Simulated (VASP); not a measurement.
Wanted: the native input for a VASP 6.6.1 run.

```yaml
Task: single point
Functional: PBEsol
Potentials_or_basis: VASP PAW PBE potentials, release 64 (Y_sv, N)
Cutoff: 600 eV
k_mesh: 12 × 12 × 12
Occupations: gaussian, width 0.01 eV
Spin: no spin polarisation
Dipole_correction: no
Further_INCAR_settings: ALGO = Normal; EDIFF = 1e-06; NBANDS = 15
```

The structure of YN lies in POSCAR:

```
YN
1.0
    0.0000000000      2.4282356743      2.4282356743
    2.4282356743      0.0000000000      2.4282356743
    2.4282356743      2.4282356743      0.0000000000
Y N
1 1
Direct
    0.0000000000      0.0000000000      0.0000000000
    0.5000000000      0.5000000000      0.5000000000
```

These files were run (other wordings do the same):

INCAR

```
PREC = Accurate ; ENCUT = 600
EDIFF = 1E-6 ; ISMEAR = 0
SIGMA = 0.01 ; LREAL = False
LASPH = True ; NELM = 120
ALGO = Normal ; ISIF = 2
LWAVE = False ; LCHARG = True
GGA = PS ; LELF = True
LVHAR = True ; NBANDS = 15
GGA_COMPAT = False
```

KPOINTS

```
Automatic mesh
0
Gamma
  12 12 12
```

Potentials or basis: VASP PAW PBE potentials, release 64 (Y_sv, N).

Run with:

```sh
$ cat potpaw_PBE.64/Y_sv/POTCAR potpaw_PBE.64/N/POTCAR > POTCAR
$ mpirun -np 1 vasp_std > vasp.out
```

Results of the run:

```yaml
Pressure: -0.2 GPa
Band_gap_on_the_k_mesh: 0.07 eV (least direct gap 0.45 eV)
```

Caveat: semilocal functionals underestimate gaps, and a narrow one can read as zero; the PAW data sets were made with another functional, which shifts forces and pressure a little.

Run time: 58 s on 1 thread of Intel(R) Xeon(R) Platinum 8259CL CPU @ 2.50GHz (Skylake/Cascade Lake), with other jobs on the host, peak memory 0.2 GiB.
